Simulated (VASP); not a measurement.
# GaSn3Te3N (P4/mmm) in VASP: single point with PBE

Aim: the single point of GaSn3Te3N with PBE.

All numbers are computed with VASP 6.6.1; they aren't measurements. Logs are shortened: lines on timing, memory, paths and dates and some standing lists are left out, and cuts for length are marked.

### 1 The cell of the first run

The structure is tetragonal, space group P4/mmm (No. 123). Conventional cell: a = 4.218 Å, b = 4.218 Å, c = 13.149 Å, α = 90.00°, β = 90.00°, γ = 90.00°. Ga (site symmetry 4/mmm) has 4 N at 2.98 Å and 2 Te at 3.04 Å and 8 Sn at 3.64 Å within 3.9 Å. Sn (site symmetry 4mm) has 1 N at 2.08 Å within 2.8 Å. Within 3.9 Å of Sn (site symmetry 4/mmm) lie 6 Te at 2.98 to 3.53 Å. Within 4.0 Å of Te (site symmetry 4mm) lie 1 Ga at 3.04 Å and 5 Sn at 3.13 to 3.53 Å. Within 3.9 Å of Te (site symmetry 4/mmm) lie 4 Sn at 2.98 Å. N (site symmetry 4/mmm) has 2 Sn at 2.08 Å within 2.8 Å.

The cell was generated, and may not be a known phase.

### 2 Single point, PBE

Contents of INCAR:

```
  PREC = Accurate
  ENCUT = 600
  EDIFF = 1E-6
  ISMEAR = 0
  SIGMA = 0.15
  LREAL = F
  LASPH = T
  NELM = 120
  ALGO = Normal
  ISIF = 2
  LWAVE = F
  LCHARG = F
  GGA = PE
  NBANDS = 49
  GGA_COMPAT = F
```

Contents of KPOINTS:

```
Automatic mesh
0
Gamma
  3 3 1
```

Contents of POSCAR:

```
GaSn3Te3N
1.0
    4.2184013568      0.0000000000      0.0000000000
    0.0000000000      4.2184013568      0.0000000000
    0.0000000000      0.0000000000     13.1493572005
Ga Sn Te N
1 3 3 1
Direct
    0.5000000000      0.5000000000      0.0000000000
    0.0000000000      0.0000000000      0.1582495113
    0.5000000000      0.5000000000      0.5000000000
    0.0000000000      0.0000000000      0.8417504887
    0.5000000000      0.5000000000      0.2314157433
    0.0000000000      0.0000000000      0.5000000000
    0.5000000000      0.5000000000      0.7685842567
    0.0000000000      0.0000000000      0.0000000000
```

Potentials or basis: VASP PAW PBE potentials, release 64 (Ga_d, Sn_d, Te, N).

Launch:

```console
$ cat potpaw_PBE.64/Ga_d/POTCAR potpaw_PBE.64/Sn_d/POTCAR potpaw_PBE.64/Te/POTCAR potpaw_PBE.64/N/POTCAR > POTCAR
$ mpirun -np 1 vasp_std > vasp.out
```

OUTCAR:

```text
PREC = Accurate
   ENCUT = 600
   EDIFF = 1E-6
   ISMEAR = 0
   LREAL = F
   LASPH = T
   NELM = 120
   ISIF = 2
   GGA = PE

 ion  position               nearest neighbor table
   1  0.500  0.500  0.000-   5 3.04   7 3.04
   2  0.000  0.000  0.158-   8 2.08   5 3.13   5 3.13   5 3.13   5 3.13
   3  0.500  0.500  0.500-   6 2.98   6 2.98   6 2.98   6 2.98   7 3.53   5 3.53
   4  0.000  0.000  0.842-   8 2.08   7 3.13   7 3.13   7 3.13   7 3.13
   5  0.500  0.500  0.231-   1 3.04   2 3.13   2 3.13   2 3.13   2 3.13   3 3.53
   6  0.000  0.000  0.500-   3 2.98   3 2.98   3 2.98   3 2.98
   7  0.500  0.500  0.769-   1 3.04   4 3.13   4 3.13   4 3.13   4 3.13   3 3.53
   8  0.000  0.000  0.000-   2 2.08   4 2.08

  LATTYP: Found a simple tetragonal cell.
 ALAT       =     4.2184013568
 C/A-ratio  =     3.1171422746

  Lattice vectors:

 A1 = (   4.2184013568,   0.0000000000,   0.0000000000)
 A2 = (   0.0000000000,   4.2184013568,   0.0000000000)
 A3 = (   0.0000000000,   0.0000000000,  13.1493572005)

Analysis of symmetry for initial positions (statically):
=====================================================================
 Subroutine PRICEL returns:
 Original cell was already a primitive cell.

 Routine SETGRP: Setting up the symmetry group for a
 simple tetragonal supercell.

 Subroutine GETGRP returns: Found 16 space group operations
 (whereof 16 operations were pure point group operations)
 out of a pool of 16 trial point group operations.

The static configuration has the point symmetry D_4h.

Analysis of symmetry for dynamics (positions and initial velocities):
=====================================================================
 Subroutine PRICEL returns:
 Original cell was already a primitive cell.

 Routine SETGRP: Setting up the symmetry group for a
 simple tetragonal supercell.

 Subroutine GETGRP returns: Found 16 space group operations
 (whereof 16 operations were pure point group operations)
 out of a pool of 16 trial point group operations.

The dynamic configuration has the point symmetry D_4h.

 Subroutine INISYM returns: Found 16 space group operations
 (whereof 16 operations are pure point group operations),
 and found     1 'primitive' translations

----------------------------------------------------------------------------------------

                                     Primitive cell

  volume of cell :     233.9916

  direct lattice vectors                    reciprocal lattice vectors
     4.218401357  0.000000000  0.000000000     0.237056628  0.000000000  0.000000000
     0.000000000  4.218401357  0.000000000     0.000000000  0.237056628  0.000000000
     0.000000000  0.000000000 13.149357201     0.000000000  0.000000000  0.076049345

  length of vectors
     4.218401357  4.218401357 13.149357201     0.237056628  0.237056628  0.076049345

  position of ions in fractional coordinates (direct lattice)
     0.500000000  0.500000000  0.000000000
     0.000000000  0.000000000  0.158249511
     0.500000000  0.500000000  0.500000000
     0.000000000  0.000000000  0.841750489
     0.500000000  0.500000000  0.231415743
     0.000000000  0.000000000  0.500000000
     0.500000000  0.500000000  0.768584257
     0.000000000  0.000000000  0.000000000

  ion indices of the primitive-cell ions
   primitive index   ion index
                 1           1
                 2           2
                 3           3
                 4           4
                 5           5
                 6           6
                 7           7
                 8           8

----------------------------------------------------------------------------------------

 KPOINTS: Automatic mesh

Automatic generation of k-mesh.
 Grid dimensions read from file:
 generate k-points for:    3    3    1

 Generating k-lattice:

  Cartesian coordinates                     Fractional coordinates (reciprocal lattice)
     0.079018876  0.000000000  0.000000000     0.333333333  0.000000000  0.000000000
     0.000000000  0.079018876  0.000000000     0.000000000  0.333333333  0.000000000
     0.000000000  0.000000000  0.076049345     0.000000000  0.000000000  1.000000000

  Length of vectors
     0.079018876  0.079018876  0.076049345

  Shift w.r.t. Gamma in fractional coordinates (k-lattice)
     0.000000000  0.000000000  0.000000000

 Subroutine IBZKPT returns following result:
 ===========================================

 Found      3 irreducible k-points:

 Following reciprocal coordinates:
            Coordinates               Weight
  0.000000  0.000000  0.000000      1.000000
  0.333333  0.000000  0.000000      4.000000
  0.333333  0.333333  0.000000      4.000000
   k-points           NKPTS =      3   k-points in BZ     NKDIM =      3   number of bands    NBANDS=     49
   number of dos      NEDOS =    301   number of ions     NIONS =      8
   total plane-waves  NPLWV = 139968
   dimension x,y,z NGX =    36 NGY =   36 NGZ =  108
   dimension x,y,z NGXF=    72 NGYF=   72 NGZF=  216
   ions per type =               1   3   3   1
   NGX,Y,Z   is equivalent  to a cutoff of  14.19, 14.19, 13.65 a.u.
   NGXF,Y,Z  is equivalent  to a cutoff of  28.37, 28.37, 27.31 a.u.
 SYSTEM =  unknown system
   PREC   = accura    normal or accurate (medium, high low for compatibility)
   ISTART =      0    job   : 0-new  1-cont  2-samecut
   ICHARG =      2    charge: 1-file 2-atom 10-const
   ISPIN  =      1    spin polarized calculation?
   LNONCOLLINEAR =      F non collinear calculations
   LSORBIT =      F    spin-orbit coupling
   LASPH  =      T    aspherical Exc in radial PAW
   ENCUT  =  600.0 eV  44.10 Ry    6.64 a.u.   8.43  8.43 26.26*2*pi/ulx,y,z
   NELM   =    120;   NELMIN=  2; NELMDL= -5     # of ELM steps
   EDIFF  = 0.1E-05   stopping-criterion for ELM
   LREAL  =      F    real-space projection
   EDIFFG = 0.1E-04   stopping-criterion for IOM
   NSW    =      0    number of steps for IOM
   IBRION =     -1    ionic relax: 0-MD 1-quasi-New 2-CG
   NFREE  =      0    steps in history (QN), initial steepest desc. (CG)
   ISIF   =      2    stress and relaxation
   ISYM   =      2    0-nonsym 1-usesym 2-fastsym
   POTIM  = 0.5000    time-step for ionic-motion
   TEBEG  =    0.0;   TEEND  =   0.0 temperature during run
   PSTRESS=    0.0 pullay stress
   NELECT =      78.0000    total number of electrons
   NUPDOWN=      -1.0000    fix difference up-down
   EMIN   =  10.00;   EMAX   =-10.00  energy-range for DOS
   EFERMI =   0.00;   METHOD = LEGACY
   ISMEAR =     0;   SIGMA  =   0.15  broadening in eV -4-tet -1-fermi 0-gaus
   EFERMI_NEDOS =   21; number of points for ismear=-14 and -15
   IALGO  =     38    algorithm
   IMIX   =      4    mixing-type and parameters
     AMIX     =   0.40;   BMIX     =  1.00
     AMIX_MAG =   1.60;   BMIX_MAG =  1.00
  volume/ion in A,a.u.               =      29.25       197.38
  Fermi-wavevector in a.u.,A,eV,Ry     =   1.135114  2.145055 17.530895  1.288484
  Thomas-Fermi vector in A             =   2.271819
   LORBIT       =      0    0 simple, 1 ext, 2 COOP (PROOUT), +10 PAW based schemes
   GGA     = PE    functional components
   LHFCALC =     F    Hartree Fock is set to
   AEXX    =    0.0000 exact exchange contribution
   IVDW    =     0    specifies the selected vdW correction
   LEPSILON=     F    determine dielectric tensor
   LRPA    =     F    only Hartree local field effects (RPA)
 non-spin polarized calculation
 Gauss-broadening in eV      SIGMA  =   0.15
  energy-cutoff  :      600.00
  volume of cell :      233.99
 maximum number of plane-waves:      7839
 NGX is ok and might be reduce to    36

 number of electron      77.9999981 magnetization

 Free energy of the ion-electron system (eV)
  ---------------------------------------------------
  ext. energy  EPLUGINS =         0.00000000
  ---------------------------------------------------
  free energy    TOTEN  =       -31.03990677 eV

  energy without entropy =      -31.00411616  energy(sigma->0) =      -31.02201146

 E-fermi :   5.3526     XC(G=0):  -9.2232

 val. band max:        5.2875015043   @ k =   0.3333   0.0000   0.0000
 cond. band min:       5.5705911271   @ k =   0.3333   0.0000   0.0000
 fundamental gap:      0.2830896228
 Fermi energy:         5.3525792729

 k-point     1 :       0.0000    0.0000    0.0000
  band No.  band energies     occupation
      1     -16.2878      2.00000
      2     -16.2252      2.00000
      3     -16.2252      2.00000
      4     -16.2070      2.00000
      5     -16.1807      2.00000
      6     -16.1804      2.00000
[... 41 lines left out ...]
     48       9.7957      0.00000
     49       9.7964      0.00000

 k-point     2 :       0.3333    0.0000    0.0000
  band No.  band energies     occupation
      1     -16.2814      2.00000
      2     -16.2287      2.00000
      3     -16.2250      2.00000
      4     -16.2033      2.00000
      5     -16.1762      2.00000
      6     -16.1760      2.00000
[... 41 lines left out ...]
     48       8.4142      0.00000
     49       9.1957      0.00000

 k-point     3 :       0.3333    0.3333    0.0000
  band No.  band energies     occupation
      1     -16.2753      2.00000
      2     -16.2282      2.00000
      3     -16.2279      2.00000
      4     -16.1992      2.00000
      5     -16.1844      2.00000
      6     -16.1841      2.00000
[... 41 lines left out ...]
     48      10.1707      0.00000
     49      10.4298      0.00000

------------------------ aborting loop because EDIFF is reached ----------------------------------------

  FORCE on cell =-STRESS in cart. coord.  units (eV):
  Direction    XX          YY          ZZ          XY          YZ          ZX
  --------------------------------------------------------------------------------------
  -------------------------------------------------------------------------------------
  Total        0.6792259      0.6792259      0.2284571      0.0000000      0.0000000      0.0000000
  in kB        4.6507663      4.6507663      1.5642813      0.0000000      0.0000000      0.0000000
  external PRESSURE =       3.6219380 kB  Pullay stress =       0.0000000 kB

 VOLUME and BASIS-vectors are now :
 -----------------------------------------------------------------------------
  energy-cutoff  :      600.00
  volume of cell :      233.99
      direct lattice vectors                 reciprocal lattice vectors
     4.218401357  0.000000000  0.000000000     0.237056628  0.000000000  0.000000000
     0.000000000  4.218401357  0.000000000     0.000000000  0.237056628  0.000000000
     0.000000000  0.000000000 13.149357201     0.000000000  0.000000000  0.076049345

 POSITION                                       TOTAL-FORCE (eV/Angst)
 -----------------------------------------------------------------------------------
      2.10920      2.10920      0.00000         0.000000     -0.000000      0.000000
      0.00000      0.00000      2.08088        -0.000000     -0.000000      0.013441
      2.10920      2.10920      6.57468         0.000000     -0.000000      0.000000
      0.00000      0.00000     11.06848         0.000000     -0.000000     -0.013441
      2.10920      2.10920      3.04297         0.000000      0.000000     -0.013735
      0.00000      0.00000      6.57468         0.000000     -0.000000      0.000000
      2.10920      2.10920     10.10639        -0.000000      0.000000      0.013735
      0.00000      0.00000      0.00000         0.000000     -0.000000      0.000000
 -----------------------------------------------------------------------------------
    total drift:                                0.000000      0.000000      0.000000

  FREE ENERGIE OF THE ION-ELECTRON SYSTEM (eV)
  ---------------------------------------------------
  free  energy   TOTEN  =       -31.0399067680 eV

  energy  without entropy=      -31.0041161557  energy(sigma->0) =      -31.02201146
```

Run time: 2 min. Hardware: 1 thread of Intel Xeon 8481C, shared host; peak memory 0.38 GiB.

Results:

```yaml
Free_energy: -31.0399 eV
Pressure: 0.4 GPa
Largest_force: 0.014 eV/Å
Band_gap_on_the_k_mesh: zero (bands 39 and 40 overlap by 0.93 eV)
```

Forces on the atoms (eV/Å):
```
Ga   0.000  0.000  0.000
Sn   0.000  0.000  0.013
Sn   0.000  0.000  0.000
Sn   0.000  0.000 -0.013
Te   0.000  0.000 -0.014
Te   0.000  0.000  0.000
Te   0.000  0.000  0.014
N    0.000  0.000  0.000
```

Levels at points of the mesh, in eV from the Fermi level:
```csv
k point,band 37,band 38,band 39,band 40,band 41,band 42,band 43,band 44
"(0.00, 0.00, 0.00)",-1.39,-1.10,-1.10,-0.71,2.34,3.34,3.81,3.86
```

Caveat: the k points lie up to 0.50 Å⁻¹ apart, too coarse for converged energies and pressures of a metal; spin-orbit coupling is left out, which moves the levels of the heavy elements.

The gap in the log of VASP goes by the Fermi energy; the results here count the filled bands.